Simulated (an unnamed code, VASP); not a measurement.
## C in VASP and in the unnamed code

The input POSCAR:

```
C
1.0
    0.0000000000      1.7546304530      1.8423619757
    1.7546304530      0.0000000000      1.8423619757
    1.7546304530      1.7546304530      0.0000000000
C
2
Direct
    0.5000000000      0.5000000000      0.5000000000
    0.7500000000      0.7500000000      0.7500000000
```

INCAR.step1

```
SYSTEM = C
PREC = Accurate ; ENCUT = 1430
ISMEAR = 0 ; SIGMA = 0.05
LREAL = .False. ; LASPH = .True.
NELM = 120 ; NBANDS = 11
GGA = PE ; ALGO = Normal
EDIFF = 1E-5 ; LWAVE = .True.
LCHARG = .False. ; GGA_COMPAT = .False.
```

File INCAR.step2:

```
SYSTEM = C
PREC = Accurate ; ENCUT = 1430
EDIFF = 1E-6 ; ISMEAR = 0
SIGMA = 0.05 ; LREAL = .False.
LASPH = .True. ; NELM = 120
ALGO = Normal ; ISIF = 2
LWAVE = .False. ; LCHARG = .False.
METAGGA = R2SCAN ; LMIXTAU = .True.
NBANDS = 11 ; ISTART = 1
GGA_COMPAT = .False.
```

File KPOINTS:

```
Automatic mesh
0
Gamma
  12 12 12
  0 0 0
```

Input for the unnamed code:

```yaml
crystal:
  lattice:
    - [0.0, 1.754630453, 1.8423619757]
    - [1.754630453, 0.0, 1.8423619757]
    - [1.754630453, 1.754630453, 0.0]
  atoms:
    - { symbol: C, position: [0.5, 0.5, 0.5] }
    - { symbol: C, position: [0.75, 0.75, 0.75] }
basis:
  ecutwfc: 500
kpoints:
  mp_grid: { grid: [12, 12, 12] }
hamiltonian:
  xc: r2scan
scf:
  occupations: { method: gaussian, width: 0.05 }
output:
  forces: true
  stress: true
  eigenvalues: true
```

Alike in both runs: task single point; functional r2SCAN; k mesh 12 × 12 × 12; occupations gaussian, width 0.05 eV; no spin polarisation.

|  | VASP | unnamed code |
| --- | --- | --- |
| version | VASP 6.6.1 | unnamed code |
| potentials or method | VASP PAW PBE potentials, release 64 (C_h) | scalar-relativistic, plane waves, PAW |
| plane-wave cutoff (eV) | 1430 | 500 |
| valence electrons in the cell | 8 | 8 |

VASP gave:

* gap on the k mesh at the Fermi level (eV): 3.73
* least direct gap on the mesh (eV): 5.41
* pressure (GPa): -3.0
* traceless stress, the component that is largest in VASP (GPa): -33.74

Question: Estimate the unnamed code's values.

Answer: gap on the k mesh at the Fermi level (eV): 3.73; least direct gap on the mesh (eV): 5.41; pressure (GPa): -2.3; traceless stress, the component that is largest in VASP (GPa): -33.67.

VASP's potentials were made for PBE, not for r2SCAN.

Cost of the runs:

- unnamed code: 4.4 s of wall time on 1 thread of an Intel Xeon at 2.5 GHz (Skylake/Cascade Lake), started by `dft run input.yaml --threads 1 --pin off --max-ram 2560MiB --backend cpu --events-out ev --progress --plain --runs-dir out`.

Each run was timed once on a shared host, so it is rough. A run may also have computed things that aren't shown. The unnamed code was a development build. These times show the scale of the cost.
